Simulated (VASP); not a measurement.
# Rb (P6_3/mmc) in VASP: a series of runs

Runs on Rb. Level: r2SCAN. Tasks: single point.

Program: VASP 6.6.1. These are calculated values, not measurements. Logs are shortened: lines on timing, memory, paths and dates and some standing lists are left out, and cuts for length are marked.

## Step 1: The cell of the first run

The structure is hexagonal, space group P6_3/mmc (No. 194). The conventional cell has a = 4.499 Å, b = 4.499 Å, c = 7.404 Å, α = 90.00°, β = 90.00°, γ = 120.00°. Within 5.9 Å of Rb (site symmetry -6m2) lie 12 Rb at 4.50 to 4.52 Å.

This isn't the form of Rb at room conditions, which is bcc.

## Step 2: Single point, r2SCAN

Contents of POSCAR:

```
Rb
1.0
    4.4992334466      0.0000000000      0.0000000000
   -2.2496167233      3.8964504623      0.0000000000
    0.0000000000      0.0000000000      7.4042633409
Rb
2
Direct
    0.3333333333      0.6666666667      0.2500000000
    0.6666666667      0.3333333333      0.7500000000
```

Contents of INCAR.step1:

```
PREC = Accurate
ENCUT = 550
ISMEAR = 0
SIGMA = 0.1
LREAL = F
LASPH = T
NELM = 120
NBANDS = 16
GGA = PE
ALGO = Normal
EDIFF = 1E-5
LWAVE = T
LCHARG = F
GGA_COMPAT = F
```

Contents of INCAR.step2:

```
PREC = Accurate
ENCUT = 550
EDIFF = 1E-6
ISMEAR = 0
SIGMA = 0.1
LREAL = F
LASPH = T
NELM = 120
ALGO = Normal
ISIF = 2
LWAVE = F
LCHARG = T
METAGGA = R2SCAN
LMIXTAU = T
LELF = T
LVHAR = T
NBANDS = 16
ISTART = 1
GGA_COMPAT = F
```

Contents of KPOINTS:

```
Automatic mesh
0
Gamma
  6 6 4
```

Potentials or basis: VASP PAW PBE potentials, release 64 (Rb_sv).

Started as:

```
$ cat potpaw_PBE.64/Rb_sv/POTCAR > POTCAR
$ cp INCAR.step1 INCAR
$ mpirun -np 1 vasp_std > vasp.out
$ cp INCAR.step2 INCAR
$ mpirun -np 1 vasp_std > vasp.out
```

OUTCAR:

```text
PREC = Accurate
   ENCUT = 550
   EDIFF = 1E-6
   ISMEAR = 0
   LREAL = F
   LASPH = T
   NELM = 120
   ISIF = 2
   METAGGA = R2SCAN
   ISTART = 1

 ion  position               nearest neighbor table
   1  0.333  0.667  0.250-   2 4.52   2 4.52   2 4.52   2 4.52   2 4.52   2 4.52
   2  0.667  0.333  0.750-   1 4.52   1 4.52   1 4.52   1 4.52   1 4.52   1 4.52

  LATTYP: Found a hexagonal cell.
 ALAT       =     4.4992334466
 C/A-ratio  =     1.6456721859

  Lattice vectors:

 A1 = (   4.4992334466,   0.0000000000,   0.0000000000)
 A2 = (  -2.2496167233,   3.8964504623,   0.0000000000)
 A3 = (   0.0000000000,   0.0000000000,   7.4042633409)

Analysis of symmetry for initial positions (statically):
=====================================================================
 Subroutine PRICEL returns:
 Original cell was already a primitive cell.

 Routine SETGRP: Setting up the symmetry group for a
 hexagonal supercell.

 Subroutine GETGRP returns: Found 24 space group operations
 (whereof 12 operations were pure point group operations)
 out of a pool of 24 trial point group operations.

The static configuration has the point symmetry D_3d.
 The point group associated with its full space group is D_6h.

Analysis of symmetry for dynamics (positions and initial velocities):
=====================================================================
 Subroutine PRICEL returns:
 Original cell was already a primitive cell.

 Routine SETGRP: Setting up the symmetry group for a
 hexagonal supercell.

 Subroutine GETGRP returns: Found 24 space group operations
 (whereof 12 operations were pure point group operations)
 out of a pool of 24 trial point group operations.

The dynamic configuration has the point symmetry D_3d.
 The point group associated with its full space group is D_6h.

 Subroutine INISYM returns: Found 24 space group operations
 (whereof 12 operations are pure point group operations),
 and found     1 'primitive' translations

----------------------------------------------------------------------------------------

                                     Primitive cell

  volume of cell :     129.8044

  direct lattice vectors                    reciprocal lattice vectors
     4.499233447  0.000000000  0.000000000     0.222260083  0.128321919  0.000000000
    -2.249616723  3.896450462  0.000000000     0.000000000  0.256643838  0.000000000
     0.000000000  0.000000000  7.404263341     0.000000000  0.000000000  0.135057325

  length of vectors
     4.499233447  4.499233447  7.404263341     0.256643838  0.256643838  0.135057325

  position of ions in fractional coordinates (direct lattice)
     0.333333333  0.666666667  0.250000000
     0.666666667  0.333333333  0.750000000

  ion indices of the primitive-cell ions
   primitive index   ion index
                 1           1
                 2           2

----------------------------------------------------------------------------------------

 KPOINTS: Automatic mesh

Automatic generation of k-mesh.
 Grid dimensions read from file:
 generate k-points for:    6    6    4

 Generating k-lattice:

  Cartesian coordinates                     Fractional coordinates (reciprocal lattice)
     0.037043347  0.021386986  0.000000000     0.166666667  0.000000000  0.000000000
     0.000000000  0.042773973  0.000000000     0.000000000  0.166666667  0.000000000
     0.000000000  0.000000000  0.033764331     0.000000000  0.000000000  0.250000000

  Length of vectors
     0.042773973  0.042773973  0.033764331

  Shift w.r.t. Gamma in fractional coordinates (k-lattice)
     0.000000000  0.000000000  0.000000000

 Subroutine IBZKPT returns following result:
 ===========================================

 Found     21 irreducible k-points:

 Following reciprocal coordinates:
            Coordinates               Weight
  0.000000  0.000000  0.000000      1.000000
  0.166667 -0.000000  0.000000      6.000000
  0.333333 -0.000000  0.000000      6.000000
  0.500000 -0.000000  0.000000      3.000000
  0.166667  0.166667  0.000000      6.000000
  0.333333  0.166667  0.000000     12.000000
[... 13 lines left out ...]
  0.333333  0.166667  0.500000     12.000000
  0.333333  0.333333  0.500000      2.000000
   k-points           NKPTS =     21   k-points in BZ     NKDIM =     21   number of bands    NBANDS=     16
   number of dos      NEDOS =    301   number of ions     NIONS =      2
   total plane-waves  NPLWV =  77760
   dimension x,y,z NGX =    36 NGY =   36 NGZ =   60
   dimension x,y,z NGXF=    72 NGYF=   72 NGZF=  120
   ions per type =               2
   NGX,Y,Z   is equivalent  to a cutoff of  13.30, 13.30, 13.47 a.u.
   NGXF,Y,Z  is equivalent  to a cutoff of  26.60, 26.60, 26.94 a.u.
 SYSTEM =  unknown system
   PREC   = accura    normal or accurate (medium, high low for compatibility)
   ISTART =      1    job   : 0-new  1-cont  2-samecut
   ICHARG =      0    charge: 1-file 2-atom 10-const
   ISPIN  =      1    spin polarized calculation?
   LNONCOLLINEAR =      F non collinear calculations
   LSORBIT =      F    spin-orbit coupling
   LASPH  =      T    aspherical Exc in radial PAW
   ENCUT  =  550.0 eV  40.42 Ry    6.36 a.u.   8.60  8.60 14.16*2*pi/ulx,y,z
   NELM   =    120;   NELMIN=  2; NELMDL=  0     # of ELM steps
   EDIFF  = 0.1E-05   stopping-criterion for ELM
   LREAL  =      F    real-space projection
   EDIFFG = 0.1E-04   stopping-criterion for IOM
   NSW    =      0    number of steps for IOM
   IBRION =     -1    ionic relax: 0-MD 1-quasi-New 2-CG
   NFREE  =      0    steps in history (QN), initial steepest desc. (CG)
   ISIF   =      2    stress and relaxation
   ISYM   =      2    0-nonsym 1-usesym 2-fastsym
   POTIM  = 0.5000    time-step for ionic-motion
   TEBEG  =    0.0;   TEEND  =   0.0 temperature during run
   PSTRESS=    0.0 pullay stress
   NELECT =      18.0000    total number of electrons
   NUPDOWN=      -1.0000    fix difference up-down
   EMIN   =  10.00;   EMAX   =-10.00  energy-range for DOS
   EFERMI =   0.00;   METHOD = LEGACY
   ISMEAR =     0;   SIGMA  =   0.10  broadening in eV -4-tet -1-fermi 0-gaus
   EFERMI_NEDOS =   21; number of points for ismear=-14 and -15
   IALGO  =     38    algorithm
   IMIX   =      4    mixing-type and parameters
     AMIX     =   0.40;   BMIX     =  1.00
     AMIX_MAG =   1.60;   BMIX_MAG =  1.00
  volume/ion in A,a.u.               =      64.90       437.98
  Fermi-wavevector in a.u.,A,eV,Ry     =   0.847362  1.601283  9.769295  0.718023
  Thomas-Fermi vector in A             =   1.962856
   LORBIT       =      0    0 simple, 1 ext, 2 COOP (PROOUT), +10 PAW based schemes
   METAGGA = R2SCAN    functional components
   LHFCALC =     F    Hartree Fock is set to
   AEXX    =    0.0000 exact exchange contribution
   IVDW    =     0    specifies the selected vdW correction
   LEPSILON=     F    determine dielectric tensor
   LRPA    =     F    only Hartree local field effects (RPA)
 non-spin polarized calculation
 Gauss-broadening in eV      SIGMA  =   0.10
  energy-cutoff  :      550.00
  volume of cell :      129.80
 maximum number of plane-waves:      3829
 NGX is ok and might be reduce to    36
   NGX = 17   NGY = 17   NGZ = 29

 number of electron      18.0000000 magnetization

 Free energy of the ion-electron system (eV)
  ---------------------------------------------------
  ext. energy  EPLUGINS =         0.00000000
  ---------------------------------------------------
  free energy    TOTEN  =       -27.54365455 eV

  energy without entropy =      -27.53962886  energy(sigma->0) =      -27.54164170

 E-fermi :   1.0408     XC(G=0):  -6.6495

 val. band max:        0.9324260717   @ k =   0.3333   0.1667   0.2500
 cond. band min:       1.1427751761   @ k =   0.0000   0.0000   0.0000
 fundamental gap:      0.2103491044
 Fermi energy:         1.0408087906

 k-point     1 :       0.0000    0.0000    0.0000
  band No.  band energies     occupation
      1     -28.9887      2.00000
      2     -28.9696      2.00000
      3     -12.7049      2.00000
      4     -12.4472      2.00000
      5     -12.4472      2.00000
      6     -12.4154      2.00000
[... 8 lines left out ...]
     15       5.6589      0.00000
     16       5.6589      0.00000

 k-point     2 :       0.1667   -0.0000    0.0000
  band No.  band energies     occupation
      1     -28.9842      2.00000
      2     -28.9674      2.00000
      3     -12.6786      2.00000
      4     -12.5055      2.00000
      5     -12.4720      2.00000
      6     -12.4645      2.00000
[... 8 lines left out ...]
     15       5.4257      0.00000
     16       5.6556      0.00000

 k-point     3 :       0.3333   -0.0000    0.0000
  band No.  band energies     occupation
      1     -28.9745      2.00000
      2     -28.9636      2.00000
      3     -12.6237      2.00000
      4     -12.6156      2.00000
      5     -12.5817      2.00000
      6     -12.4970      2.00000
[... 8 lines left out ...]
     15       5.1778      0.00000
     16       6.3522      0.00000

 k-point     4 :       0.5000   -0.0000    0.0000
  band No.  band energies     occupation
      1     -28.9688      2.00000
      2     -28.9626      2.00000
      3     -12.6824      2.00000
      4     -12.6334      2.00000
      5     -12.5700      2.00000
      6     -12.5125      2.00000
[... 8 lines left out ...]
     15       4.9562      0.00000
     16       6.9677      0.00000
[... 267 lines left out ...]
 k-point    19 :       0.1667    0.1667    0.5000
  band No.  band energies     occupation
      1     -28.9707      2.00000
      2     -28.9707      2.00000
      3     -12.6152      2.00000
      4     -12.6152      2.00000
      5     -12.4963      2.00000
      6     -12.4963      2.00000
[... 8 lines left out ...]
     15       5.4129      0.00000
     16       5.4129      0.00000

 k-point    20 :       0.3333    0.1667    0.5000
  band No.  band energies     occupation
      1     -28.9657      2.00000
      2     -28.9657      2.00000
      3     -12.6664      2.00000
      4     -12.6664      2.00000
      5     -12.5288      2.00000
      6     -12.5288      2.00000
[... 8 lines left out ...]
     15       5.3908      0.00000
     16       5.3908      0.00000

 k-point    21 :       0.3333    0.3333    0.5000
  band No.  band energies     occupation
      1     -28.9640      2.00000
      2     -28.9640      2.00000
      3     -12.6426      2.00000
      4     -12.6426      2.00000
      5     -12.5872      2.00000
      6     -12.5872      2.00000
[... 8 lines left out ...]
     15       5.5258      0.00000
     16       5.5258      0.00000

------------------------ aborting loop because EDIFF is reached ----------------------------------------

  FORCE on cell =-STRESS in cart. coord.  units (eV):
  Direction    XX          YY          ZZ          XY          YZ          ZX
  --------------------------------------------------------------------------------------
  -------------------------------------------------------------------------------------
  Total        1.7826130      1.7826130      1.4784213     -0.0000000     -0.0000000      0.0000000
  in kB       22.0028084     22.0028084     18.2481673     -0.0000000     -0.0000000      0.0000000
  external PRESSURE =      20.7512613 kB  Pullay stress =       0.0000000 kB

 VOLUME and BASIS-vectors are now :
 -----------------------------------------------------------------------------
  energy-cutoff  :      550.00
  volume of cell :      129.80
      direct lattice vectors                 reciprocal lattice vectors
     4.499233447  0.000000000  0.000000000     0.222260083  0.128321919  0.000000000
    -2.249616723  3.896450462  0.000000000     0.000000000  0.256643838  0.000000000
     0.000000000  0.000000000  7.404263341     0.000000000  0.000000000  0.135057325

 POSITION                                       TOTAL-FORCE (eV/Angst)
 -----------------------------------------------------------------------------------
     -0.00000      2.59763      1.85107        -0.000000      0.000000      0.000000
      2.24962      1.29882      5.55320         0.000000     -0.000000      0.000000
 -----------------------------------------------------------------------------------
    total drift:                                0.000000     -0.000000      0.000000

  FREE ENERGIE OF THE ION-ELECTRON SYSTEM (eV)
  ---------------------------------------------------
  free  energy   TOTEN  =       -27.5436545475 eV

  energy  without entropy=      -27.5396288557  energy(sigma->0) =      -27.54164170
```

It took 3.8 min on 1 thread of Intel Xeon 8481C, shared host; peak memory 0.3 GiB.

Results:

| Quantity | Value |
| --- | --- |
| Free energy | -27.5437 eV |
| Pressure | 2.1 GPa |
| Band gap on the k mesh | zero (bands 9 and 10 overlap by 2.66 eV) |

Levels at points of the mesh, in eV from the Fermi level:
```tsv
k point	band 5	band 6	band 7	band 8	band 9	band 10	band 11	band 12	band 13	band 14
(0.00, 0.00, 0.00)	-13.49	-13.46	-13.45	-13.45	-2.58	0.10	0.83	4.04	4.04	4.08
(0.50, 0.00, 0.00)	-13.61	-13.55	-13.52	-13.49	0.11	0.34	1.08	1.55	2.51	3.17
(0.00, 0.00, 0.50)	-13.47	-13.47	-13.47	-13.47	-1.64	-1.64	2.59	2.59	4.09	4.09
(0.50, 0.00, 0.50)	-13.53	-13.53	-13.52	-13.52	0.29	0.29	1.25	1.25	2.72	2.72
```

Caveat: the PAW data sets were made with another functional, which shifts forces and pressure a little.

## Step 3: Single point, r2SCAN

This run uses another cell than the first one, of 93.90 Å³/atom.

Contents of POSCAR:

```
Rb
1.0
    5.0967560110      0.0000000000      0.0000000000
   -2.5483780055      4.4139201824      0.0000000000
    0.0000000000      0.0000000000      8.3481008408
Rb
2
Direct
    0.3333333333      0.6666666667      0.2500000000
    0.6666666667      0.3333333333      0.7500000000
```

Contents of INCAR.step1:

```
SYSTEM = Rb
PREC = Accurate ; ENCUT = 520
ISMEAR = 0 ; SIGMA = 0.1
LREAL = .False. ; LASPH = .True.
NELM = 100 ; NBANDS = 16
GGA = PE ; ALGO = Normal
EDIFF = 1E-4 ; LWAVE = .True.
LCHARG = .False.
```

Contents of INCAR.step2:

```
SYSTEM = Rb
PREC = Accurate ; ENCUT = 520
EDIFF = 1E-6 ; ISMEAR = 0
SIGMA = 0.1 ; LREAL = .False.
LASPH = .True. ; NELM = 100
ALGO = Normal ; ISIF = 2
LWAVE = .False. ; LCHARG = .False.
METAGGA = R2SCAN ; LMIXTAU = .True.
NBANDS = 16 ; ISTART = 1
```

Contents of KPOINTS:

```
Automatic mesh
0
Gamma
  12 12 6
  0 0 0
```

Potentials or basis: VASP PAW PBE potentials, release 64 (Rb_sv).

Started as:

```
$ cat potpaw_PBE.64/Rb_sv/POTCAR > POTCAR
$ cp INCAR.step1 INCAR
$ mpirun -np 1 vasp_std > vasp.out
$ cp INCAR.step2 INCAR
$ mpirun -np 1 vasp_std > vasp.out
```

Wall time 20 min (1 thread of Oxide Virtual Turin-like, shared host); peak memory 0.42 GiB.

The run converged. Its results:

* Free energy: -27.8407 eV
* Pressure: 0.1 GPa
* Band gap on the k mesh: zero (bands 9 and 10 overlap by 2.42 eV)

Levels at points of the mesh, in eV from the Fermi level:
```
           k point  band 5  band 6  band 7  band 8  band 9  band 10  band 11  band 12  band 13  band 14
(0.00, 0.00, 0.00)  -13.58  -13.57  -13.57  -13.57   -2.04     0.27     0.56     3.85     3.85     3.92
(0.50, 0.00, 0.00)  -13.62  -13.60  -13.59  -13.58    0.13     0.26     1.38     1.71     2.18     2.65
(0.00, 0.00, 0.50)  -13.57  -13.57  -13.57  -13.57   -1.35    -1.35     2.51     2.51     3.90     3.90
(0.50, 0.00, 0.50)  -13.59  -13.59  -13.59  -13.59    0.52     0.52     0.87     0.87     2.78     2.78
```

Caveat: the PAW data sets were made with another functional, which shifts forces and pressure a little.

The gap in the log of VASP goes by the Fermi energy; the results here count the filled bands.